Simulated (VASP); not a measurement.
# Cu19W in VASP: single point with LDA

Aim: the single point of Cu19W with LDA.

All numbers are computed with VASP 6.6.1; they aren't measurements. Logs are shortened: lines on timing, memory, paths and dates and some standing lists are left out, and cuts for length are marked.

### 1 The cell of the first run

The cell holds a slab with vacuum, 20 atoms: a = 4.975 Å, b = 4.975 Å, c = 20.124 Å, α = 90.00°, β = 90.00°, γ = 120.00°.

### 2 Single point, LDA

Input file INCAR:

```
SYSTEM = Cu19W
ALGO = Normal ; DIPOL = 0.5 0.5 0.500
EDIFF = 1E-6 ; ENCUT = 520
GGA_COMPAT = .False. ; IDIPOL = 3
ISIF = 2 ; ISMEAR = 1
LASPH = .True. ; LCHARG = .False.
LDIPOL = .True. ; LREAL = .False.
LWAVE = .False. ; NBANDS = 128
NELM = 120 ; NELMDL = -8
PREC = Accurate ; SIGMA = 0.1
```

Input file KPOINTS:

```
k-points
0
Gamma
  6 6 1
  0 0 0
```

Input file POSCAR:

```
Cu19W
1.0
    4.9751124247      0.0000000000      0.0000000000
   -2.4875562123      4.3085737465      0.0000000000
    0.0000000000      0.0000000000     20.1243621742
Cu W
19 1
Direct
    0.0002551180      0.0001275590      0.2981048849
    1.0000000000      0.5000000000      0.2973265118
    0.4998724410      1.0001275590      0.2981048849
    0.4998724410      0.4997448820      0.2981048849
    0.3333333333      0.1666666667      0.3976421371
    0.3341633752      0.6670816876      0.3978392233
    0.8329183124      0.1658366248      0.3978392233
    0.8329183124      0.6670816876      0.3978392233
    0.6667071100      0.3333535550      0.4981452488
    0.6666666667      0.8333333333      0.4984403729
    0.1666464450      0.3333535550      0.4981452488
    0.1666464450      0.8332928900      0.4981452488
    0.9993908048      0.9996954024      0.5990369443
    0.5003045976      0.5006091952      0.5990369443
    0.5003045976      0.9996954024      0.5990369443
    0.3369047715      0.6684523857      0.7071021428
    0.3333333333      0.1666666667      0.6990902582
    0.8315476143      0.6684523857      0.7071021428
    0.8315476143      0.1630952285      0.7071021428
    1.0000000000      0.5000000000      0.6067958014
```

Potentials or basis: VASP PAW LDA potentials, release 64 (Cu, W_sv).

Launch:

```console
cat potpaw_LDA.64/Cu/POTCAR potpaw_LDA.64/W_sv/POTCAR > POTCAR
mpirun -np 1 vasp_std > vasp.out
```

OUTCAR:

```text
SYSTEM = Cu19W
   EDIFF = 1E-6
   ENCUT = 520
   ISIF = 2
   ISMEAR = 1
   LASPH = .True.
   LREAL = .False.
   NELM = 120
   NELMDL = -8
   PREC = Accurate

 ion  position               nearest neighbor table
   1  0.000  0.000  0.298-   5 2.46   7 2.47   8 2.47   3 2.49   4 2.49   2 2.49   2 2.49   3 2.49
                             4 2.49
   2  0.000  0.500  0.297-   8 2.48   7 2.48   6 2.48   1 2.49   1 2.49   4 2.49   4 2.49   3 2.49
                             3 2.49
   3  0.500  0.000  0.298-   5 2.46   6 2.47   7 2.47   4 2.49   1 2.49   2 2.49   2 2.49   4 2.49
                             1 2.49
   4  0.500  0.500  0.298-   5 2.46   6 2.47   8 2.47   3 2.49   1 2.49   2 2.49   2 2.49   3 2.49
                             1 2.49
   5  0.333  0.167  0.398-   4 2.46   1 2.46   3 2.46  11 2.48  12 2.48   9 2.48   6 2.49   7 2.49
                             8 2.49   8 2.49   6 2.49   7 2.49
   6  0.334  0.667  0.398-   4 2.47   3 2.47  12 2.48  11 2.48  10 2.48   8 2.48   7 2.48   2 2.48
                             5 2.49   5 2.49   8 2.49   7 2.49
   7  0.833  0.166  0.398-   1 2.47   3 2.47   9 2.48  11 2.48  10 2.48   8 2.48   6 2.48   2 2.48
                             5 2.49   5 2.49   8 2.49   6 2.49
   8  0.833  0.667  0.398-   1 2.47   4 2.47   9 2.48  12 2.48  10 2.48   7 2.48   6 2.48   2 2.48
                             5 2.49   5 2.49   7 2.49   6 2.49
   9  0.667  0.333  0.498-   7 2.48   8 2.48   5 2.48  11 2.49  12 2.49  10 2.49  10 2.49  14 2.49
[... 9 lines left out ...]
  14  0.500  0.501  0.599-  17 2.47  10 2.48  15 2.48  13 2.48   9 2.49  11 2.49  15 2.49  13 2.49
                            20 2.49  20 2.49  16 2.60  18 2.60
  15  0.500  1.000  0.599-  17 2.47  10 2.48  14 2.48  13 2.48   9 2.49  12 2.49  14 2.49  13 2.49
                            20 2.49  20 2.49  16 2.60  19 2.60
  16  0.337  0.668  0.707-  18 2.46  19 2.46  20 2.49  17 2.49  17 2.49  18 2.51  19 2.51  14 2.60
                            15 2.60
  17  0.333  0.167  0.699-  14 2.47  13 2.47  15 2.47  16 2.49  19 2.49  18 2.49  18 2.49  16 2.49
                            19 2.49
  18  0.832  0.668  0.707-  19 2.46  16 2.46  20 2.49  17 2.49  17 2.49  19 2.51  16 2.51  13 2.60
                            14 2.60
  19  0.832  0.163  0.707-  18 2.46  16 2.46  20 2.49  17 2.49  17 2.49  18 2.51  16 2.51  13 2.60
                            15 2.60
  20  0.000  0.500  0.607-  18 2.49  19 2.49  16 2.49  13 2.49  13 2.49  14 2.49  14 2.49  15 2.49
                            15 2.49  11 2.62  12 2.62   9 2.62

  LATTYP: Found a hexagonal cell.
 ALAT       =     4.9751124247
 C/A-ratio  =     4.0450065157

  Lattice vectors:

 A1 = (   4.9751124247,   0.0000000000,   0.0000000000)
 A2 = (  -2.4875562123,   4.3085737465,   0.0000000000)
 A3 = (   0.0000000000,   0.0000000000,  20.1243621742)

Analysis of symmetry for initial positions (statically):
=====================================================================
 Subroutine PRICEL returns:
 Original cell was already a primitive cell.

 Routine SETGRP: Setting up the symmetry group for a
 hexagonal supercell.

 Subroutine GETGRP returns: Found  6 space group operations
 (whereof  2 operations were pure point group operations)
 out of a pool of 24 trial point group operations.

The static configuration has the point symmetry C_1h.
 The point group associated with its full space group is C_3v.

Analysis of symmetry for dynamics (positions and initial velocities):
=====================================================================
 Subroutine PRICEL returns:
 Original cell was already a primitive cell.

 Routine SETGRP: Setting up the symmetry group for a
 hexagonal supercell.

 Subroutine GETGRP returns: Found  6 space group operations
 (whereof  2 operations were pure point group operations)
 out of a pool of 24 trial point group operations.

The dynamic configuration has the point symmetry C_1h.
 The point group associated with its full space group is C_3v.

 Subroutine INISYM returns: Found  6 space group operations
 (whereof  2 operations are pure point group operations),
 and found     1 'primitive' translations

----------------------------------------------------------------------------------------

                                     Primitive cell

  volume of cell :     431.3786

  direct lattice vectors                    reciprocal lattice vectors
[... 64 lines left out ...]
     0.000000000  0.038682561  0.000000000     0.000000000  0.166666667  0.000000000
     0.000000000  0.000000000  0.049691016     0.000000000  0.000000000  1.000000000

  Length of vectors
     0.038682561  0.038682561  0.049691016

  Shift w.r.t. Gamma in fractional coordinates (k-lattice)
     0.000000000  0.000000000  0.000000000

 Subroutine IBZKPT returns following result:
 ===========================================

 Found      7 irreducible k-points:

 Following reciprocal coordinates:
            Coordinates               Weight
  0.000000  0.000000  0.000000      1.000000
  0.166667 -0.000000  0.000000      6.000000
  0.333333 -0.000000  0.000000      6.000000
  0.500000 -0.000000  0.000000      3.000000
  0.166667  0.166667  0.000000      6.000000
  0.333333  0.166667  0.000000     12.000000
  0.333333  0.333333  0.000000      2.000000
   k-points           NKPTS =      7   k-points in BZ     NKDIM =      7   number of bands    NBANDS=    128
   number of dos      NEDOS =    301   number of ions     NIONS =     20
   total plane-waves  NPLWV = 240000
   dimension x,y,z NGX =    40 NGY =   40 NGZ =  150
   dimension x,y,z NGXF=    80 NGYF=   80 NGZF=  300
   ions per type =              19   1
   NGX,Y,Z   is equivalent  to a cutoff of  13.37, 13.37, 12.39 a.u.
   NGXF,Y,Z  is equivalent  to a cutoff of  26.73, 26.73, 24.78 a.u.
 SYSTEM =  Cu19W
   PREC   = accura    normal or accurate (medium, high low for compatibility)
   ISTART =      0    job   : 0-new  1-cont  2-samecut
   ICHARG =      2    charge: 1-file 2-atom 10-const
   ISPIN  =      1    spin polarized calculation?
   LNONCOLLINEAR =      F non collinear calculations
   LSORBIT =      F    spin-orbit coupling
   LASPH  =      T    aspherical Exc in radial PAW
   ENCUT  =  520.0 eV  38.22 Ry    6.18 a.u.   9.25  9.25 37.42*2*pi/ulx,y,z
   NELM   =    120;   NELMIN=  2; NELMDL= -8     # of ELM steps
   EDIFF  = 0.1E-05   stopping-criterion for ELM
   LREAL  =      F    real-space projection
   EDIFFG = 0.1E-04   stopping-criterion for IOM
   NSW    =      0    number of steps for IOM
   IBRION =     -1    ionic relax: 0-MD 1-quasi-New 2-CG
   NFREE  =      0    steps in history (QN), initial steepest desc. (CG)
   ISIF   =      2    stress and relaxation
   ISYM   =      2    0-nonsym 1-usesym 2-fastsym
   POTIM  = 0.5000    time-step for ionic-motion
   TEBEG  =    0.0;   TEEND  =   0.0 temperature during run
   PSTRESS=    0.0 pullay stress
   NELECT =     223.0000    total number of electrons
   NUPDOWN=      -1.0000    fix difference up-down
   EMIN   =  10.00;   EMAX   =-10.00  energy-range for DOS
   EFERMI =   0.00;   METHOD = LEGACY
   ISMEAR =     1;   SIGMA  =   0.10  broadening in eV -4-tet -1-fermi 0-gaus
   EFERMI_NEDOS =   21; number of points for ismear=-14 and -15
   IALGO  =     38    algorithm
   IMIX   =      4    mixing-type and parameters
     AMIX     =   0.40;   BMIX     =  1.00
     AMIX_MAG =   1.60;   BMIX_MAG =  1.00
  volume/ion in A,a.u.               =      21.57       145.55
  Fermi-wavevector in a.u.,A,eV,Ry     =   1.313884  2.482880 23.487607  1.726290
  Thomas-Fermi vector in A             =   2.444175
   LORBIT       =      0    0 simple, 1 ext, 2 COOP (PROOUT), +10 PAW based schemes
   GGA     = CA    functional components
   LHFCALC =     F    Hartree Fock is set to
   AEXX    =    0.0000 exact exchange contribution
   IVDW    =     0    specifies the selected vdW correction
   LEPSILON=     F    determine dielectric tensor
   LRPA    =     F    only Hartree local field effects (RPA)
 non-spin polarized calculation
 Methfessel and Paxton  Order N= 1 SIGMA  =   0.10
  energy-cutoff  :      520.00
  volume of cell :      431.38
 maximum number of plane-waves:     11667
 NGX is ok and might be reduce to    40

 dipolmoment           0.000000      0.000000      0.009967 electrons x Angstroem

 number of electron     222.9999981 magnetization

 dipolmoment           0.000000      0.000000     -0.010163 electrons x Angstroem

 Free energy of the ion-electron system (eV)
  ---------------------------------------------------
  ext. energy  EPLUGINS =         0.00000000
  ---------------------------------------------------
  free energy    TOTEN  =       -96.24293036 eV

  energy without entropy =      -96.25610056  energy(sigma->0) =      -96.24732042

 E-fermi :   2.0651     XC(G=0):  -7.9257

 val. band max:        2.0142431512   @ k =   0.5000  -0.0000   0.0000
 cond. band min:       2.1051741217   @ k =   0.1667  -0.0000   0.0000
 fundamental gap:      0.0909309705
 Fermi energy:         2.0651216522

 k-point     1 :       0.0000    0.0000    0.0000
  band No.  band energies     occupation
      1     -71.4426      2.00000
      2     -36.1204      2.00000
      3     -35.9160      2.00000
      4     -35.9160      2.00000
      5      -7.7403      2.00000
      6      -6.7867      2.00000
[... 871 lines left out ...]
    122       5.9677      0.00000
    123       6.0783      0.00000
 [bands above 123 left out]

------------------------ aborting loop because EDIFF is reached ----------------------------------------

 vacuum level on the upper side and lower side of the slab       (xc-potential included)        -0.293        -0.214

  FORCE on cell =-STRESS in cart. coord.  units (eV):
  Direction    XX          YY          ZZ          XY          YZ          ZX
  --------------------------------------------------------------------------------------
  -------------------------------------------------------------------------------------
  Total        2.2634998      2.2634998      1.0712189      0.0000000      0.0000000     -0.0000000
  in kB        8.4068342      8.4068342      3.9785997      0.0000000      0.0000000     -0.0000000
  external PRESSURE =       6.9307560 kB  Pullay stress =       0.0000000 kB

 VOLUME and BASIS-vectors are now :
 -----------------------------------------------------------------------------
  energy-cutoff  :      520.00
  volume of cell :      431.38
      direct lattice vectors                 reciprocal lattice vectors
     4.975112425  0.000000000  0.000000000     0.201000483  0.116047683  0.000000000
    -2.487556212  4.308573746  0.000000000     0.000000000  0.232095366  0.000000000
     0.000000000  0.000000000 20.124362174     0.000000000  0.000000000  0.049691016

 POSITION                                       TOTAL-FORCE (eV/Angst)
 -----------------------------------------------------------------------------------
      0.00095      0.00055      5.99917        -0.003626     -0.002093     -0.025878
     -1.24378      2.15429      5.98351        -0.000000     -0.000000     -0.028542
      2.48660      0.00055      5.99917         0.003626     -0.002093     -0.025878
      1.24378      2.15319      5.99917         0.000000      0.004187     -0.025878
      1.24378      0.71810      8.00229        -0.000000     -0.000000      0.015240
      0.00310      2.87417      8.00626         0.003931      0.002270     -0.017555
[... 12 lines left out ...]
      3.73133      0.70271     14.22998        -0.000000     -0.037632      0.040601
     -1.24378      2.15429     12.21138        -0.000000     -0.000000     -0.068877
 -----------------------------------------------------------------------------------
    total drift:                               -0.000000     -0.000001     -0.000383

  FREE ENERGIE OF THE ION-ELECTRON SYSTEM (eV)
  ---------------------------------------------------
  free  energy   TOTEN  =       -96.2429303578 eV

  energy  without entropy=      -96.2561005590  energy(sigma->0) =      -96.24732042

 vacuum level on the upper side and lower side of the slab         6.858         6.942
```

It took 46 min on 1 thread of Oxide Virtual Turin-like, shared host; peak memory 0.53 GiB.

Results:

```
Free energy            : -96.2429 eV
Largest force          : 0.069 eV/Å
Band gap on the k mesh : zero (an odd number of electrons rules out a gap without spin polarisation)
```

Forces in eV/Å, atoms in the order of the input:
```
Cu  -0.004 -0.002 -0.026
Cu   0.000  0.000 -0.029
Cu   0.004 -0.002 -0.026
Cu   0.000  0.004 -0.026
Cu   0.000  0.000  0.015
Cu   0.004  0.002 -0.018
Cu   0.000 -0.005 -0.018
Cu  -0.004  0.002 -0.018
Cu  -0.005 -0.003 -0.008
Cu   0.000  0.000 -0.035
Cu   0.005 -0.003 -0.008
Cu   0.000  0.005 -0.008
Cu  -0.039 -0.023  0.044
Cu   0.000  0.045  0.044
Cu   0.039 -0.023  0.044
Cu   0.033  0.019  0.041
Cu   0.000  0.000  0.016
Cu  -0.033  0.019  0.041
Cu   0.000 -0.038  0.041
W    0.000  0.000 -0.069
```

Levels at points of the mesh, in eV from the Fermi level:
| k point | band 108 | band 109 | band 110 | band 111 | band 112 | band 113 | band 114 | band 115 |
| --- | --- | --- | --- | --- | --- | --- | --- | --- |
| (0.00, 0.00, 0.00) | -0.56 | -0.45 | -0.13 | -0.13 | 0.41 | 0.41 | 0.51 | 0.63 |
| (0.50, 0.00, 0.00) | -0.91 | -0.39 | -0.22 | -0.16 | -0.05 | 0.09 | 0.30 | 0.31 |

Caveat: spin-orbit coupling is left out, which moves the levels of the heavy elements.

The gap in the log of VASP goes by the Fermi energy; the results here count the filled bands.